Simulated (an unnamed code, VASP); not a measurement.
## Li4NbO4: VASP beside the unnamed code

Contents of INCAR:

```
SYSTEM = Li4NbO4
ALGO = Normal ; EDIFF = 1E-7
ENCUT = 520 ; GGA = PS
ISIF = 2 ; ISMEAR = 0
LASPH = .True. ; LCHARG = .False.
LREAL = .False. ; LWAVE = .False.
NBANDS = 34 ; NELM = 60
PREC = Accurate ; SIGMA = 0.05
```

KPOINTS

```
k-points
0
Gamma
  10 10 10
  0 0 0
```

The input POSCAR:

```
Li4NbO4
1.0
   -3.8119495391      3.8119495391      1.6301049253
    3.8119495391     -3.8119495391      1.6301049253
    3.8119495391      3.8119495391     -1.6301049253
Li Nb O
4 1 4
Direct
    0.3872774088      0.1042055979      0.4914830067
    0.8426719780      0.3341549847      0.1768269627
    0.1573280220      0.6658450153      0.8231730373
    0.6658450153      0.8426719780      0.5085169933
    0.0000000000      0.0000000000      0.0000000000
    0.7589255465      0.0797104317      0.8386359782
    0.9202895683      0.7589255465      0.6792151148
    0.0797104317      0.2410744535      0.3207848852
    0.2410744535      0.9202895683      0.1613640218
```

Input for the unnamed code:

```yaml
crystal:
  lattice:
    - [-3.8119495391, 3.8119495391, 1.6301049253]
    - [3.8119495391, -3.8119495391, 1.6301049253]
    - [3.8119495391, 3.8119495391, -1.6301049253]
  atoms:
    - { symbol: Li, position: [0.3872774088, 0.1042055979, 0.4914830067] }
    - { symbol: Li, position: [0.842671978, 0.3341549847, 0.1768269627] }
    - { symbol: Li, position: [0.157328022, 0.6658450153, 0.8231730373] }
    - { symbol: Li, position: [0.6658450153, 0.842671978, 0.5085169933] }
    - { symbol: Nb, position: [0.0, 0.0, 0.0] }
    - { symbol: O, position: [0.7589255465, 0.0797104317, 0.8386359782] }
    - { symbol: O, position: [0.9202895683, 0.7589255465, 0.6792151148] }
    - { symbol: O, position: [0.0797104317, 0.2410744535, 0.3207848852] }
    - { symbol: O, position: [0.2410744535, 0.9202895683, 0.1613640218] }
basis:
  ecutwfc: 420
kpoints:
  mp_grid: { grid: [10, 10, 10] }
hamiltonian:
  xc: pbesol
  pseudopotentials: { kind: paw, paw: { folder: soft_1 } }
scf:
  occupations: { method: gaussian, width: 0.05 }
output:
  forces: true
  stress: true
  eigenvalues: true
```

Alike in both runs: task single point; functional PBEsol; k mesh 10 × 10 × 10; occupations gaussian, width 0.05 eV; no spin polarisation.

```csv
,VASP,unnamed code
version,VASP 6.6.1,unnamed code
potentials or method,"VASP PAW PBE potentials, release 64 (Li_sv, Nb_sv, O)","scalar-relativistic, plane waves, PAW"
plane-wave cutoff (eV),520,420
valence electrons in the cell,49,49
```

The unnamed code gave:

```
rms of the force components (eV/Å) : 0.409
```

Question: What did VASP give for the same quantities?

Answer: rms of the force components (eV/Å): 0.407.

VASP's potentials were made for PBE, not for PBEsol, and the unnamed code warns of the same on its side. Atom by atom the forces differ by 0.017 eV/Å (rms over components).

Noted on VASP's run: the cutoff is under 1.25 times that of the potentials, so the pressure is a little rough.

Cost of the runs:

|  | VASP | unnamed code |
| --- | --- | --- |
| wall time | not given | 18 s |
| run on | 1 core | 4 threads |
| processor | virtual AMD Turin | Arm Neoverse V2 |
| launch command | `mpirun -np 1 vasp_std > vasp.out` | `dft run input.yaml --threads 4 --pin off --max-ram 8192MiB --backend cpu --events-out ev --progress --plain --runs-dir out` |

Each run was timed once on a shared host, so it is rough. A run may also have computed things that aren't shown. The unnamed code was a development build. These times show the scale of the cost.
